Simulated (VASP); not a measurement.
# Al12H2C in VASP: notebook

Runs on Al12H2C. Level: PBEsol. Tasks: single point.

All numbers are computed with VASP 6.6.1; they aren't measurements. Logs are shortened: lines on timing, memory, paths and dates and some standing lists are left out, and cuts for length are marked.

### Step 1. The cell of the first run

The cell holds a slab with vacuum, 15 atoms: a = 5.728 Å, b = 5.728 Å, c = 15.677 Å, α = 90.00°, β = 90.00°, γ = 60.00°.

### Step 2. Single point, PBEsol

The input, INCAR:

```
ALGO = Normal
EDIFF = 1E-6
ENCUT = 520
GGA = PS
GGA_COMPAT = F
ISIF = 2
ISMEAR = 0
LASPH = T
LCHARG = F
LREAL = F
LWAVE = F
NBANDS = 34
NELM = 120
NELMDL = -8
PREC = Accurate
SIGMA = 0.1
```

The input, KPOINTS:

```
k-points
0
Gamma
  3 3 1
```

The input, POSCAR:

```
Al12H2C
1.0
    5.7275650000      0.0000000000      0.0000000000
    2.8637820000      4.9602170000      0.0000000000
    0.0000000000      0.0000000000     15.6765370000
Al C H
12 1 2
Direct
    0.1666666208      0.1666667003      0.0637895984
    0.6666667081      0.1666667003      0.0637895984
    0.1666666712      0.6666665995      0.0637895984
    0.6666667585      0.6666665995      0.0637895984
   -0.1612359537      0.3303835296      0.2105649354
    0.3410795018      0.3304567119      0.2082243036
   -0.1576341560      0.8310317875      0.2121605046
    0.3419570975      0.8289469997      0.2108892417
    0.0118754999     -0.0006560197      0.3515273813
    0.4848634417      0.0404552865      0.3620865374
    0.0188646253      0.4843118759      0.3579599244
    0.5109644865      0.5004077443      0.3582925234
    0.6830250751      0.7083470340      0.4342027834
    0.8286759882      0.7509260180      0.4684939665
    0.5848510136      0.6601832138      0.4869445975
```

Potentials or basis: VASP PAW PBE potentials, release 64 (Al, C, H).

Started as:

```bash
$ cat potpaw_PBE.64/Al/POTCAR potpaw_PBE.64/C/POTCAR potpaw_PBE.64/H/POTCAR > POTCAR
$ mpirun -np 1 vasp_std > vasp.out
```

OUTCAR:

```text
EDIFF = 1E-6
   ENCUT = 520
   GGA = PS
   ISIF = 2
   ISMEAR = 0
   LASPH = T
   LREAL = F
   NELM = 120
   NELMDL = -8
   PREC = Accurate

 ion  position               nearest neighbor table
   1  0.167  0.167  0.064-   5 2.82   6 2.82   8 2.85   2 2.86   4 2.86   3 2.86   3 2.86   2 2.86
                             4 2.86
   2  0.667  0.167  0.064-   6 2.78   5 2.84   7 2.86   1 2.86   4 2.86   3 2.86   3 2.86   4 2.86
                             1 2.86
   3  0.167  0.667  0.064-   6 2.81   7 2.83   8 2.85   4 2.86   1 2.86   2 2.86   2 2.86   1 2.86
                             4 2.86
   4  0.667  0.667  0.064-   8 2.81   5 2.84   3 2.86   1 2.86   2 2.86   2 2.86   3 2.86   1 2.86
                             7 2.87
   5  0.839  0.330  0.211-   9 2.75   1 2.82  12 2.83   2 2.84   4 2.84  11 2.84   7 2.85   8 2.85
                             6 2.85   8 2.88   6 2.88   7 2.88
   6  0.341  0.330  0.208-   2 2.78  10 2.81   3 2.81   1 2.82  11 2.84   5 2.85   8 2.86   7 2.86
                             7 2.87   8 2.87   5 2.88  12 2.89
   7  0.842  0.831  0.212-   9 2.75   3 2.83   5 2.85   8 2.86  11 2.86   2 2.86   6 2.86   6 2.87
                             8 2.87   4 2.87   5 2.88  10 2.95
   8  0.342  0.829  0.211-   9 2.75   4 2.81  12 2.83   3 2.85   1 2.85   5 2.85   7 2.86   6 2.86
                             6 2.87   7 2.87   5 2.88  10 2.96
   9  0.012  0.999  0.352-   8 2.75   7 2.75   5 2.75  11 2.80  10 2.84  12 2.86  12 2.87  10 2.91
                            11 2.93
  10  0.485  0.040  0.362-  13 2.01  11 2.61  12 2.71   6 2.81   9 2.84   9 2.91   7 2.95   8 2.96
                            12 3.02  11 3.12
  11  0.019  0.484  0.358-  13 2.08  10 2.61   9 2.80   6 2.84   5 2.84   7 2.86  12 2.86  12 2.87
                             9 2.93  10 3.12
  12  0.511  0.500  0.358-  13 2.23  10 2.71   8 2.83   5 2.83   9 2.86  11 2.86  11 2.87   9 2.87
                             6 2.89  10 3.02
  13  0.683  0.708  0.434-  15 1.11  14 1.12  10 2.01  11 2.08  12 2.23
  14  0.829  0.751  0.468-  13 1.12
  15  0.585  0.660  0.487-  13 1.11

  LATTYP: Found a hexagonal cell.
 ALAT       =     5.7275649303
 C/A-ratio  =     2.7370334847

  Lattice vectors:

 A1 = (  -2.8637820000,  -4.9602170000,   0.0000000000)
 A2 = (   5.7275650000,   0.0000000000,   0.0000000000)
 A3 = (   0.0000000000,   0.0000000000,  15.6765370000)

Analysis of symmetry for initial positions (statically):
=====================================================================
 Subroutine PRICEL returns:
 Original cell was already a primitive cell.

[... 145 lines left out ...]
   IMIX   =      4    mixing-type and parameters
     AMIX     =   0.40;   BMIX     =  1.00
     AMIX_MAG =   1.60;   BMIX_MAG =  1.00
  volume/ion in A,a.u.               =      29.69       200.37
  Fermi-wavevector in a.u.,A,eV,Ry     =   0.745162  1.408153  7.554868  0.555267
  Thomas-Fermi vector in A             =   1.840685
   LORBIT       =      0    0 simple, 1 ext, 2 COOP (PROOUT), +10 PAW based schemes
   GGA     = PS    functional components
   LHFCALC =     F    Hartree Fock is set to
   AEXX    =    0.0000 exact exchange contribution
   IVDW    =     0    specifies the selected vdW correction
   LEPSILON=     F    determine dielectric tensor
   LRPA    =     F    only Hartree local field effects (RPA)
 non-spin polarized calculation
 Gauss-broadening in eV      SIGMA  =   0.10
  energy-cutoff  :      520.00
  volume of cell :      445.37
 maximum number of plane-waves:     12018
 NGX is ok and might be reduce to    42

 number of electron      42.0000000 magnetization

 Free energy of the ion-electron system (eV)
  ---------------------------------------------------
  ext. energy  EPLUGINS =         0.00000000
  ---------------------------------------------------
  free energy    TOTEN  =       -62.16664370 eV

  energy without entropy =      -62.14166152  energy(sigma->0) =      -62.15415261

 E-fermi :   1.6376     XC(G=0):  -5.9204

 val. band max:        1.5933150380   @ k =   0.3333   0.0000   0.0000
 cond. band min:       1.6715944177   @ k =   0.3333   0.3333   0.0000
 fundamental gap:      0.0782793797
 Fermi energy:         1.6376234486

 k-point     1 :       0.0000    0.0000    0.0000
  band No.  band energies     occupation
      1     -11.6973      2.00000
      2      -8.7744      2.00000
      3      -6.9690      2.00000
      4      -5.5951      2.00000
      5      -4.4383      2.00000
      6      -3.6413      2.00000
[... 169 lines left out ...]
     32       5.0145      0.00000
     33       5.2406      0.00000
 [bands above 33 left out]

------------------------ aborting loop because EDIFF is reached ----------------------------------------

  FORCE on cell =-STRESS in cart. coord.  units (eV):
  Direction    XX          YY          ZZ          XY          YZ          ZX
  --------------------------------------------------------------------------------------
  -------------------------------------------------------------------------------------
  Total       -3.4880561     -4.9425055      0.8241843     -0.0402764     -0.1851301     -0.6527462
  in kB      -12.5479626    -17.7802110      2.9649274     -0.1448905     -0.6659886     -2.3481947
  external PRESSURE =      -9.1210820 kB  Pullay stress =       0.0000000 kB

 VOLUME and BASIS-vectors are now :
 -----------------------------------------------------------------------------
  energy-cutoff  :      520.00
  volume of cell :      445.37
      direct lattice vectors                 reciprocal lattice vectors
     5.727565000  0.000000000  0.000000000     0.174594265 -0.100802024  0.000000000
     2.863782000  4.960217000  0.000000000     0.000000000  0.201604083  0.000000000
     0.000000000  0.000000000 15.676537000     0.000000000  0.000000000  0.063789598

 POSITION                                       TOTAL-FORCE (eV/Angst)
 -----------------------------------------------------------------------------------
      1.43189      0.82670      1.00000         0.118093      0.027566     -0.148180
      4.29567      0.82670      1.00000        -0.046840     -0.083824     -0.086431
      2.86378      3.30681      1.00000        -0.061982      0.004517     -0.011801
      5.72757      3.30681      1.00000         0.074675      0.066606      0.081430
      5.75022      1.63877      3.30093         0.006046      0.009610      0.010513
      2.89991      1.63914      3.26424         0.003105     -0.004336      0.005312
      7.20460      4.12210      3.32594         0.005343     -0.001591      0.009255
      4.33250      4.11176      3.30601         0.002366      0.003301      0.008902
      2.92992      4.95696      5.51073        -0.016401      0.000614      0.006587
      2.89294      0.20067      5.67626         0.028388      0.007324      0.004646
      1.49501      2.40229      5.61157         0.001966      0.020115      0.015885
      4.35964      2.48213      5.61679         0.003416      0.011226     -0.008944
      5.94062      3.51355      6.80680        -0.007850     -0.030694      0.012413
      6.89678      3.72476      7.34436        -0.006679      0.011188      0.110825
      5.24039      3.27465      7.63360        -0.103645     -0.041622     -0.010412
 -----------------------------------------------------------------------------------
    total drift:                                0.000091      0.000038      0.000107

  FREE ENERGIE OF THE ION-ELECTRON SYSTEM (eV)
  ---------------------------------------------------
  free  energy   TOTEN  =       -62.1666437006 eV

  energy  without entropy=      -62.1416615248  energy(sigma->0) =      -62.15415261
```

OSZICAR:

```text
N       E                     dE             d eps       ncg     rms          rms(c)
DAV:   1     0.113671141424E+03    0.11367E+03   -0.13638E+04   340   0.917E+02
DAV:   2    -0.508376118815E+02   -0.16451E+03   -0.15762E+03   426   0.156E+02
DAV:   3    -0.663204390389E+02   -0.15483E+02   -0.15111E+02   512   0.437E+01
[... 16 lines left out ...]
DAV:  20    -0.621665566134E+02   -0.51074E-03   -0.94016E-05   414   0.453E-02    0.812E-03
DAV:  21    -0.621666308033E+02   -0.74190E-04   -0.27119E-05   456   0.233E-02    0.302E-03
DAV:  22    -0.621666405627E+02   -0.97594E-05   -0.23938E-06   382   0.747E-03    0.340E-03
DAV:  23    -0.621666428258E+02   -0.22631E-05   -0.12233E-06   408   0.494E-03    0.854E-04
DAV:  24    -0.621666437006E+02   -0.87482E-06   -0.62193E-07   324   0.289E-03
   1 F= -.62166644E+02 E0= -.62154153E+02  d E =-.249822E-01
```

It took 2.9 min on 1 thread of Intel Xeon (Emerald Rapids), shared host; peak memory 0.62 GiB.

What came out:

```
Free energy            : -62.1666 eV
Largest force          : 0.191 eV/Å
Band gap on the k mesh : zero (bands 21 and 22 overlap by 0.29 eV)
```

Forces on the atoms (eV/Å):
```
Al   0.118  0.028 -0.148
Al  -0.047 -0.084 -0.086
Al  -0.062  0.005 -0.012
Al   0.075  0.067  0.081
Al   0.006  0.010  0.011
Al   0.003 -0.004  0.005
Al   0.005 -0.002  0.009
Al   0.002  0.003  0.009
Al  -0.016  0.001  0.007
Al   0.028  0.007  0.005
Al   0.002  0.020  0.016
Al   0.003  0.011 -0.009
C   -0.008 -0.031  0.012
H   -0.007  0.011  0.111
H   -0.104 -0.042 -0.010
```

Caveat: the k points lie up to 0.42 Å⁻¹ apart; there is no dipole correction, which matters where the two faces differ; the PAW data sets were made with another functional, which shifts forces and pressure a little.

### Step 3. Single point, PBEsol

The input, INCAR:

```
SYSTEM = Al12H2C
  ALGO = Normal
  EDIFF = 1E-6
  ENCUT = 520
  GGA = PS
  GGA_COMPAT = .FALSE.
  ISIF = 2
  ISMEAR = 0
  LASPH = .TRUE.
  LCHARG = .FALSE.
  LREAL = .FALSE.
  LWAVE = .FALSE.
  NBANDS = 34
  NELM = 120
  NELMDL = -8
  PREC = Accurate
  SIGMA = 0.1
```

The input, KPOINTS:

```
k-points
0
G
  3 3 1
  0 0 0
```

The input, POSCAR:

```
Al12H2C
1.0
    5.7275650000      0.0000000000      0.0000000000
    2.8637820000      4.9602170000      0.0000000000
    0.0000000000      0.0000000000     15.6765370000
Al C H
12 1 2
Direct
    0.1666666208      0.1666667003      0.0637895984
    0.6666667081      0.1666667003      0.0637895984
    0.1666666712      0.6666665995      0.0637895984
    0.6666667585      0.6666665995      0.0637895984
   -0.1619377157      0.3334170662      0.2107699551
    0.3404844968      0.3325116623      0.2084894770
   -0.1586486568      0.8337570715      0.2125722026
    0.3409612816      0.8312096023      0.2109724871
    0.0113504611      0.0017775432      0.3515700566
    0.4859964549      0.0385202905      0.3624147986
    0.0239259150      0.4849924913      0.3590734357
    0.5121829446      0.5020828726      0.3580568208
    0.6882318229      0.7053757930      0.4346733593
    0.8235155592      0.7663771565      0.4671969964
    0.6006571678      0.6473799433      0.4880432458
```

Potentials or basis: VASP PAW PBE potentials, release 64 (Al, C, H).

Started as:

```bash
$ cat potpaw_PBE.64/Al/POTCAR potpaw_PBE.64/C/POTCAR potpaw_PBE.64/H/POTCAR > POTCAR
$ mpirun -np 1 vasp_std > vasp.out
```

OUTCAR:

```text
SYSTEM = Al12H2C
   EDIFF = 1E-6
   ENCUT = 520
   GGA = PS
   ISIF = 2
   ISMEAR = 0
   LASPH = .TRUE.
   LREAL = .FALSE.
   NELM = 120
   NELMDL = -8
   PREC = Accurate

 ion  position               nearest neighbor table
   1  0.167  0.167  0.064-   5 2.82   6 2.83   8 2.84   2 2.86   4 2.86   3 2.86   3 2.86   2 2.86
                             4 2.86
   2  0.667  0.167  0.064-   6 2.79   5 2.85   7 2.86   1 2.86   4 2.86   3 2.86   3 2.86   4 2.86
                             1 2.86
   3  0.167  0.667  0.064-   6 2.81   7 2.84   8 2.85   4 2.86   1 2.86   2 2.86   2 2.86   1 2.86
                             4 2.86
   4  0.667  0.667  0.064-   8 2.82   5 2.84   3 2.86   1 2.86   2 2.86   2 2.86   3 2.86   1 2.86
                             7 2.88
[... 415 lines left out ...]
     2.863782000  4.960217000  0.000000000     0.000000000  0.201604083  0.000000000
     0.000000000  0.000000000 15.676537000     0.000000000  0.000000000  0.063789598

 POSITION                                       TOTAL-FORCE (eV/Angst)
 -----------------------------------------------------------------------------------
      1.43189      0.82670      1.00000         0.127923      0.044030     -0.141982
      4.29567      0.82670      1.00000        -0.049202     -0.084236     -0.057121
      2.86378      3.30681      1.00000        -0.073081      0.000694     -0.004081
      5.72757      3.30681      1.00000         0.086443      0.069364      0.096056
      5.75489      1.65382      3.30414         0.003783     -0.001294     -0.001538
      2.90239      1.64933      3.26839         0.001632     -0.003344     -0.004250
      7.20659      4.13562      3.33240         0.003461     -0.004311      0.001140
      4.33328      4.12298      3.30732         0.005739     -0.000493      0.002667
      0.07010      0.00882      5.51140         0.000773     -0.002298      0.006568
      2.89389      0.19107      5.68141         0.004555     -0.004784     -0.010576
      1.52595      2.40567      5.62903        -0.015343      0.017565      0.005353
      4.37142      2.49044      5.61309        -0.023547      0.014582     -0.008260
      5.96193      3.49882      6.81417         0.088486     -0.001547     -0.022609
      6.91148      3.80140      7.32403        -0.070602     -0.018882      0.124324
      5.29426      3.21115      7.65083        -0.091019     -0.025046      0.014308
 -----------------------------------------------------------------------------------
    total drift:                                0.000053      0.000038      0.000106

  FREE ENERGIE OF THE ION-ELECTRON SYSTEM (eV)
  ---------------------------------------------------
  free  energy   TOTEN  =       -62.1615499946 eV

  energy  without entropy=      -62.1391324101  energy(sigma->0) =      -62.15034120
```

Wall time 5 min (1 thread of Intel Xeon 8481C, shared host); peak memory 0.62 GiB.

Results:

```
Free energy            : -62.1615 eV
Largest force          : 0.196 eV/Å
Band gap on the k mesh : zero (bands 21 and 22 overlap by 0.31 eV)
```

Forces in eV/Å, atoms in the order of the input:
```
Al   0.128  0.044 -0.142
Al  -0.049 -0.084 -0.057
Al  -0.073  0.001 -0.004
Al   0.086  0.069  0.096
Al   0.004 -0.001 -0.002
Al   0.002 -0.003 -0.004
Al   0.003 -0.004  0.001
Al   0.006  0.000  0.003
Al   0.001 -0.002  0.007
Al   0.005 -0.005 -0.011
Al  -0.015  0.018  0.005
Al  -0.024  0.015 -0.008
C    0.088 -0.002 -0.023
H   -0.071 -0.019  0.124
H   -0.091 -0.025  0.014
```

Levels at points of the mesh, in eV from the Fermi level:
```csv
k point,band 17,band 18,band 19,band 20,band 21,band 22,band 23,band 24,band 25,band 26
"(0.00, 0.00, 0.00)",-2.76,-2.61,-1.99,-1.32,-0.42,-0.26,-0.25,0.58,0.82,1.19
```

Caveat: the k points lie up to 0.42 Å⁻¹ apart; there is no dipole correction, which matters where the two faces differ; the PAW data sets were made with another functional, which shifts forces and pressure a little.

The gap in the log of VASP goes by the Fermi energy; the results here count the filled bands.